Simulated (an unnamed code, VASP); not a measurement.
Two plane-wave programs on SnO2

File INCAR:

```
  ALGO = Normal
  EDIFF = 1E-6
  ENCUT = 520
  ISIF = 2
  ISMEAR = 0
  LASPH = True
  LCHARG = True
  LELF = True
  LREAL = False
  LVHAR = True
  LWAVE = False
  NBANDS = 20
  NELM = 80
  PREC = Accurate
  SIGMA = 0.05
```

File KPOINTS:

```
k-points
0
Gamma
  12 12 12
```

File POSCAR:

```
SnO2
1.0
    1.6170930752      0.9336291223      4.8005925840
   -1.6170930752      0.9336291223      4.8005925840
    0.0000000000     -1.8672582446      4.8005925840
Sn O
1 2
Direct
    0.5463795196      0.4536204804      0.5000000000
    0.2371700000      0.2371700000      0.2371700000
    0.7628300000      0.7628300000      0.7628300000
```

Input for the unnamed code:

```yaml
crystal:
  lattice:
    - [1.6170930752, 0.9336291223, 4.800592584]
    - [-1.6170930752, 0.9336291223, 4.800592584]
    - [0.0, -1.8672582446, 4.800592584]
  atoms:
    - { symbol: Sn, position: [0.5463795196, 0.4536204804, 0.5] }
    - { symbol: O, position: [0.23717, 0.23717, 0.23717] }
    - { symbol: O, position: [0.76283, 0.76283, 0.76283] }
basis:
  ecutwfc: 420
kpoints:
  mp_grid: { grid: [12, 12, 12] }
hamiltonian:
  xc: lda
scf:
  occupations: { method: gaussian, width: 0.05 }
output:
  forces: true
  stress: true
  eigenvalues: true
```

Change from the starting cell: all Sn atoms moved +0.150 Å, as atom 1 along Cartesian [1 0 0].

Alike in both runs: task single point; functional LDA; k mesh 12 × 12 × 12; occupations gaussian, width 0.05 eV; no spin polarisation.

|  | VASP | unnamed code |
| --- | --- | --- |
| version | VASP 6.6.1 | unnamed code |
| potentials or method | VASP PAW LDA potentials, release 64 (Sn_d, O) | scalar-relativistic, plane waves, PAW |
| plane-wave cutoff (eV) | 520 | 420 |
| valence electrons in the cell | 26 | 26 |

|  | VASP | unnamed code | unnamed code less VASP |
| --- | --- | --- | --- |
| gap on the k mesh at the Fermi level (eV) | 1.76 | 1.76 | +0.005 |
| least direct gap on the mesh (eV) | 1.86 | 1.86 | -0.001 |
| pressure (GPa) | -6.2 | -6.9 | -0.69 |
| traceless stress, the component that is largest in VASP (GPa) | 2.16 | 2.10 | -0.060 |
| rms of the force components (eV/Å) | 0.828 | 0.802 | -0.0264 |

LDA's correlation is that of Perdew and Zunger in VASP and of Perdew and Wang (1992) in the unnamed code. Atom by atom the forces differ by 0.045 eV/Å (rms over components).

Cost of the runs:

|  | unnamed code | VASP |
| --- | --- | --- |
| wall time | 32 s | not given |
| run on | 1 thread | 1 core |
| processor | AMD EPYC (Zen 3) | Intel Xeon 8259CL |
| launch command | `dft run input.yaml --threads 1 --pin off --max-ram 2560MiB --backend cpu --events-out ev --progress --plain --runs-dir out` | `mpirun -np 1 vasp_std > vasp.out` |

Each run was timed once on a host shared with other jobs, which can slow it. A time includes anything else that the run computed. The unnamed code was a development build.
